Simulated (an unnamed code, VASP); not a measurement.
HfSi in VASP and in the unnamed code

```
Hf Si
1.0
     6.76925    0.00000    0.00000
     0.00000    3.72764    0.00000
     0.00000    0.00000    5.16285
Hf Si
4 4
Direct
  0.67552 0.25000 0.37355
  0.32448 0.75000 0.62645
  0.82448 0.75000 0.87355
  0.17552 0.25000 0.12645
  0.54321 0.25000 0.85961
  0.45679 0.75000 0.14039
  0.95679 0.75000 0.35961
  0.04321 0.25000 0.64039
```

Alike in both runs: functional LDA; k mesh 6 × 10 × 8; occupations gaussian, width 0.1 eV; no spin polarisation.

The unnamed code relaxed the structure, and its values are those at the end. VASP's run is a single point on that final structure, the one shown.

|  | VASP | unnamed code |
| --- | --- | --- |
| version | VASP 6.6.1 | unnamed code |
| potentials or method | VASP PAW LDA potentials, release 64 (Hf_pv, Si) | scalar-relativistic, plane waves, PAW |
| plane-wave cutoff (eV) | 500 | 420 |
| valence electrons in the cell | 56 | 120 |

The unnamed code gave:

```
gap on the k mesh at the Fermi level (eV) : none
pressure (GPa)                            : 0.0
rms of the force components (eV/Å)        : 0.000
```

What did VASP give for the same quantities?

gap on the k mesh at the Fermi level (eV): none; pressure (GPa): 0.5; rms of the force components (eV/Å): 0.009.

LDA's correlation is that of Perdew and Zunger in VASP and of Perdew and Wang (1992) in the unnamed code. A gap of «none» marks a metal or a gap that the smearing closes. VASP's potentials hold 56 valence electrons a cell and the unnamed code's 120, so a difference there can come from the potentials and not from the codes.

Neither program's run includes spin-orbit coupling.

Time and hardware:

- unnamed code: 93 s of wall time on 8 threads of an Arm Neoverse V1, started by `dft run input.yaml --threads 8 --pin off --max-ram 20480MiB --backend cpu --events-out ev --progress --plain --runs-dir out`.

Each time is that of a single run on a shared host, so it is rough. The unnamed code's time covers its whole relaxation, of 7 steps. The unnamed code was a development build.
